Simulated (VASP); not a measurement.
# Te2PtW in VASP: single point with PBE+D3(BJ)

Aim: the single point of Te2PtW with PBE+D3(BJ).

All numbers are computed with VASP 6.6.1; they aren't measurements. Logs are shortened: lines on timing, memory, paths and dates and some standing lists are left out, and cuts for length are marked.

### Step 1. The cell of the first run

The cell holds a slab with vacuum, 4 atoms: a = 3.454 Å, b = 3.454 Å, c = 19.259 Å, α = 90.00°, β = 90.00°, γ = 120.00°.

### Step 2. Single point, PBE+D3(BJ), collinear spin

The input, INCAR:

```
  PREC = Accurate
  ENCUT = 400
  EDIFF = 1E-6
  ISMEAR = 0
  SIGMA = 0.1
  LREAL = F
  LASPH = T
  NELM = 200
  ALGO = Normal
  ISIF = 2
  LWAVE = F
  LCHARG = F
  ISPIN = 2
  MAGMOM = 0 0 0 2
  LORBIT = 11
  LMAXMIX = 4
  LDIPOL = T
  IDIPOL = 3
  DIPOL = 0.5 0.5 0.359
  GGA = PE
  IVDW = 12
  NBANDS = 30
  GGA_COMPAT = F
  NELMDL = -8
```

The input, KPOINTS:

```
Automatic mesh
0
Gamma
  9 9 1
```

The input, POSCAR:

```
Te2PtW
1.0
    3.4540060681      0.0000000000      0.0000000000
   -1.7270030340      2.9912569998      0.0000000000
    0.0000000000      0.0000000000     19.2588722586
W Te Pt
1 2 1
Direct
    0.0000000000      0.0000000000      0.3052845489
    0.3333333333      0.6666666667      0.4028726165
    0.6666666667      0.3333333334      0.2076964812
    0.6666666667      0.8333333334      0.5204941258
```

Potentials or basis: VASP PAW PBE potentials, release 64 (W_sv, Te, Pt).

Command:

```sh
$ cat potpaw_PBE.64/W_sv/POTCAR potpaw_PBE.64/Te/POTCAR potpaw_PBE.64/Pt/POTCAR > POTCAR
$ mpirun -np 1 vasp_std > vasp.out
```

OUTCAR:

```text
PREC = Accurate
   ENCUT = 400
   EDIFF = 1E-6
   ISMEAR = 0
   LREAL = F
   LASPH = T
   NELM = 200
   ISIF = 2
   ISPIN = 2
   LORBIT = 11
   GGA = PE
   IVDW = 12
   NELMDL = -8
 IVDW          = 12

 ion  position               nearest neighbor table
   1  0.000  0.000  0.305-   2 2.74   2 2.74   2 2.74   3 2.74   3 2.74   3 2.74
   2  0.333  0.667  0.403-   4 2.47   1 2.74   1 2.74   1 2.74   4 3.48   4 3.48
   3  0.667  0.333  0.208-   1 2.74   1 2.74   1 2.74
   4  0.667  0.833  0.520-   2 2.47   2 3.48   2 3.48

  LATTYP: Found a hexagonal cell.
 ALAT       =     3.4540060681
 C/A-ratio  =     5.5758073028

  Lattice vectors:

 A1 = (   3.4540060681,   0.0000000000,   0.0000000000)
 A2 = (  -1.7270030340,   2.9912569998,   0.0000000000)
 A3 = (   0.0000000000,   0.0000000000,  19.2588722586)

Analysis of symmetry for initial positions (statically):
=====================================================================
 Subroutine PRICEL returns:
 Original cell was already a primitive cell.

 Routine SETGRP: Setting up the symmetry group for a
 hexagonal supercell.

 Subroutine GETGRP returns: Found  2 space group operations
 (whereof  2 operations were pure point group operations)
 out of a pool of 24 trial point group operations.

The static configuration has the point symmetry C_1h.

Analysis of symmetry for dynamics (positions and initial velocities):
=====================================================================
 Subroutine PRICEL returns:
 Original cell was already a primitive cell.

 Routine SETGRP: Setting up the symmetry group for a
 hexagonal supercell.

 Subroutine GETGRP returns: Found  2 space group operations
 (whereof  2 operations were pure point group operations)
 out of a pool of 24 trial point group operations.

The dynamic configuration has the point symmetry C_1h.

Analysis of structural, dynamic, and magnetic symmetry:
=====================================================================
 Subroutine PRICEL returns:
 Original cell was already a primitive cell.

 Routine SETGRP: Setting up the symmetry group for a
 hexagonal supercell.

 Subroutine GETGRP returns: Found  2 space group operations
 (whereof  2 operations were pure point group operations)
 out of a pool of 24 trial point group operations.

The overall configuration has the point symmetry C_1h.

 Subroutine INISYM returns: Found  2 space group operations
 (whereof  2 operations are pure point group operations),
 and found     1 'primitive' translations

----------------------------------------------------------------------------------------

                                     Primitive cell

  volume of cell :     198.9792

  direct lattice vectors                    reciprocal lattice vectors
     3.454006068  0.000000000  0.000000000     0.289518889  0.167153809  0.000000000
    -1.727003034  2.991257000  0.000000000     0.000000000  0.334307617  0.000000000
     0.000000000  0.000000000 19.258872259     0.000000000  0.000000000  0.051924120

  length of vectors
     3.454006068  3.454006068 19.258872259     0.334307617  0.334307617  0.051924120

  position of ions in fractional coordinates (direct lattice)
     0.000000000  0.000000000  0.305284549
     0.333333333  0.666666667  0.402872616
     0.666666667  0.333333333  0.207696481
     0.666666667  0.833333333  0.520494126

  ion indices of the primitive-cell ions
   primitive index   ion index
                 1           1
                 2           2
                 3           3
                 4           4

----------------------------------------------------------------------------------------

 KPOINTS: Automatic mesh

Automatic generation of k-mesh.
 Grid dimensions read from file:
 generate k-points for:    9    9    1

 Generating k-lattice:

  Cartesian coordinates                     Fractional coordinates (reciprocal lattice)
     0.032168765  0.018572645  0.000000000     0.111111111  0.000000000  0.000000000
     0.000000000  0.037145291  0.000000000     0.000000000  0.111111111  0.000000000
     0.000000000  0.000000000  0.051924120     0.000000000  0.000000000  1.000000000

  Length of vectors
     0.037145291  0.037145291  0.051924120

  Shift w.r.t. Gamma in fractional coordinates (k-lattice)
     0.000000000  0.000000000  0.000000000

 Subroutine IBZKPT returns following result:
 ===========================================

 Found     25 irreducible k-points:

 Following reciprocal coordinates:
            Coordinates               Weight
  0.000000  0.000000  0.000000      1.000000
  0.111111 -0.000000  0.000000      2.000000
  0.000000  0.111111  0.000000      4.000000
  0.222222  0.000000  0.000000      2.000000
  0.000000  0.222222  0.000000      4.000000
  0.333333  0.000000  0.000000      2.000000
[... 16 lines left out ...]
 -0.222222 -0.444444  0.000000      4.000000
  0.444444  0.333333  0.000000      4.000000
   k-points           NKPTS =     25   k-points in BZ     NKDIM =     25   number of bands    NBANDS=     30
   number of dos      NEDOS =    301   number of ions     NIONS =      4
   total plane-waves  NPLWV =  72576
   dimension x,y,z NGX =    24 NGY =   24 NGZ =  126
   dimension x,y,z NGXF=    48 NGYF=   48 NGZF=  252
   ions per type =               1   2   1
   NGX,Y,Z   is equivalent  to a cutoff of  11.55, 11.55, 10.88 a.u.
   NGXF,Y,Z  is equivalent  to a cutoff of  23.10, 23.10, 21.75 a.u.
 SYSTEM =  unknown system
   PREC   = accura    normal or accurate (medium, high low for compatibility)
   ISTART =      0    job   : 0-new  1-cont  2-samecut
   ICHARG =      2    charge: 1-file 2-atom 10-const
   ISPIN  =      2    spin polarized calculation?
   LNONCOLLINEAR =      F non collinear calculations
   LSORBIT =      F    spin-orbit coupling
   LASPH  =      T    aspherical Exc in radial PAW
   ENCUT  =  400.0 eV  29.40 Ry    5.42 a.u.   5.63  5.63 31.41*2*pi/ulx,y,z
   NELM   =    200;   NELMIN=  2; NELMDL= -8     # of ELM steps
   EDIFF  = 0.1E-05   stopping-criterion for ELM
   LREAL  =      F    real-space projection
   EDIFFG = 0.1E-04   stopping-criterion for IOM
   NSW    =      0    number of steps for IOM
   IBRION =     -1    ionic relax: 0-MD 1-quasi-New 2-CG
   NFREE  =      0    steps in history (QN), initial steepest desc. (CG)
   ISIF   =      2    stress and relaxation
   ISYM   =      2    0-nonsym 1-usesym 2-fastsym
   POTIM  = 0.5000    time-step for ionic-motion
   TEBEG  =    0.0;   TEEND  =   0.0 temperature during run
   PSTRESS=    0.0 pullay stress
   NELECT =      36.0000    total number of electrons
   NUPDOWN=      -1.0000    fix difference up-down
   EMIN   =  10.00;   EMAX   =-10.00  energy-range for DOS
   EFERMI =   0.00;   METHOD = LEGACY
   ISMEAR =     0;   SIGMA  =   0.10  broadening in eV -4-tet -1-fermi 0-gaus
   EFERMI_NEDOS =   21; number of points for ismear=-14 and -15
   IALGO  =     38    algorithm
   IMIX   =      4    mixing-type and parameters
     AMIX     =   0.40;   BMIX     =  1.00
     AMIX_MAG =   1.60;   BMIX_MAG =  1.00
  volume/ion in A,a.u.               =      49.74       335.69
  Fermi-wavevector in a.u.,A,eV,Ry     =   0.925919  1.749734 11.664634  0.857326
  Thomas-Fermi vector in A             =   2.051826
   LORBIT       =     11    0 simple, 1 ext, 2 COOP (PROOUT), +10 PAW based schemes
   GGA     = PE    functional components
   LHFCALC =     F    Hartree Fock is set to
   AEXX    =    0.0000 exact exchange contribution
   IVDW    =    12    specifies the selected vdW correction
   LEPSILON=     F    determine dielectric tensor
   LRPA    =     F    only Hartree local field effects (RPA)
 spin polarized calculation
 Gauss-broadening in eV      SIGMA  =   0.10
  energy-cutoff  :      400.00
  volume of cell :      198.98
 maximum number of plane-waves:      3651
   NGX = 11   NGY = 11   NGZ = 63

 dipolmoment           0.000000      0.000000     -0.000872 electrons x Angstroem

 number of electron      35.9999999 magnetization       0.0001672

 number of electron      35.9999999 magnetization      -0.0000410

 dipolmoment           0.000000      0.000000      0.056397 electrons x Angstroem

 Free energy of the ion-electron system (eV)
  ---------------------------------------------------
  ext. energy  EPLUGINS =         0.00000000
  ---------------------------------------------------
  free energy    TOTEN  =       -22.74481415 eV

  energy without entropy =      -22.72058855  energy(sigma->0) =      -22.73270135

 E-fermi :   1.5917     XC(G=0):  -5.7391

 val. band max:        1.5896580394   @ k =   0.0000   0.1111   0.0000
 cond. band min:       1.6048195567   @ k =  -0.2222  -0.4444   0.0000
 fundamental gap:      0.0151615173
 Fermi energy:         1.5916943693

 spin component 1

 k-point     1 :       0.0000    0.0000    0.0000
  band No.  band energies     occupation
      1     -72.9481      1.00000
      2     -37.1664      1.00000
      3     -37.1250      1.00000
      4     -37.1220      1.00000
      5     -12.5588      1.00000
      6     -11.5392      1.00000
[... 781 lines left out ...]
     29       9.4892      0.00000
     30       9.7189      0.00000

 [... further k-points ...]

 spin component 2

 k-point     1 :       0.0000    0.0000    0.0000
  band No.  band energies     occupation
      1     -72.9481      1.00000
      2     -37.1664      1.00000
      3     -37.1250      1.00000
      4     -37.1220      1.00000
      5     -12.5588      1.00000
      6     -11.5392      1.00000
[... 781 lines left out ...]
     29       9.4828      0.00000
     30       9.7100      0.00000

 [... further k-points ...]

------------------------ aborting loop because EDIFF is reached ----------------------------------------

 vacuum level on the upper side and lower side of the slab       (xc-potential included)         0.513        -0.483

 Edisp (eV)   -1.77372

 E8    (eV) :    -0.8693

  FORCE on cell =-STRESS in cart. coord.  units (eV):
  Direction    XX          YY          ZZ          XY          YZ          ZX
  --------------------------------------------------------------------------------------
  -------------------------------------------------------------------------------------
  Total      -3.06682    -2.96410    -0.26880    -0.08896     0.04638     0.08033
  in kB     -24.69400   -23.86685    -2.16434    -0.71633     0.37343     0.64679
  external pressure =      -16.91 kB  Pullay stress =        0.00 kB

 VOLUME and BASIS-vectors are now :
 -----------------------------------------------------------------------------
  energy-cutoff  :      400.00
  volume of cell :      198.98
      direct lattice vectors                 reciprocal lattice vectors
     3.454006068  0.000000000  0.000000000     0.289518889  0.167153809  0.000000000
    -1.727003034  2.991257000  0.000000000     0.000000000  0.334307617  0.000000000
     0.000000000  0.000000000 19.258872259     0.000000000  0.000000000  0.051924120

 POSITION                                       TOTAL-FORCE (eV/Angst)
 -----------------------------------------------------------------------------------
      0.00000      0.00000      5.87944         0.004429      0.002557     -0.171119
     -0.00000      1.99417      7.75887        -0.240509     -0.138858      0.046578
      1.72700      0.99709      4.00000         0.073934      0.042686      0.134277
      0.86350      2.49271     10.02413         0.162145      0.093615     -0.009736
 -----------------------------------------------------------------------------------
    total drift:                               -0.000079     -0.000046      0.000293

  FREE ENERGIE OF THE ION-ELECTRON SYSTEM (eV)
  ---------------------------------------------------
  free  energy   TOTEN  =       -24.5185349357 eV

  energy  without entropy=      -24.4943093427  energy(sigma->0) =      -24.50642214

 vacuum level on the upper side and lower side of the slab         6.565         5.605

 total charge

# of ion       s       p       d       tot
------------------------------------------
    1        2.298   6.215   3.418  11.931
    2        1.368   1.914   0.139   3.421
    3        1.385   1.974   0.071   3.429
    4        0.508   0.189   8.247   8.943
--------------------------------------------------
tot          5.558  10.292  11.875  27.724

 magnetization (x)

# of ion       s       p       d       tot
------------------------------------------
    1        0.000   0.000   0.000   0.000
    2        0.000   0.000  -0.000   0.000
    3        0.000   0.000  -0.000   0.000
    4        0.000  -0.000   0.000   0.000
--------------------------------------------------
tot          0.000   0.000   0.000   0.000
```

It took 8.7 min on 1 thread of Oxide Virtual Turin-like, shared host; peak memory 0.39 GiB.

What came out:

```
Free energy                                           : -24.5185 eV
Largest force                                         : 0.282 eV/Å
Band gap on the k mesh                                : zero (filled and empty bands overlap)
Net moment                                            : 0.00 μB per cell
Valence electrons inside the program's atomic spheres : W 11.93; Te 3.42, 3.43; Pt 8.94
Dispersion energy per atom                            : -0.443 eV
```

Forces in eV/Å, atoms in the order of the input:
```
W    0.004  0.003 -0.171
Te  -0.241 -0.139  0.047
Te   0.074  0.043  0.134
Pt   0.162  0.094 -0.010
```

Caveat: spin-orbit coupling is left out, which moves the levels of the heavy elements.
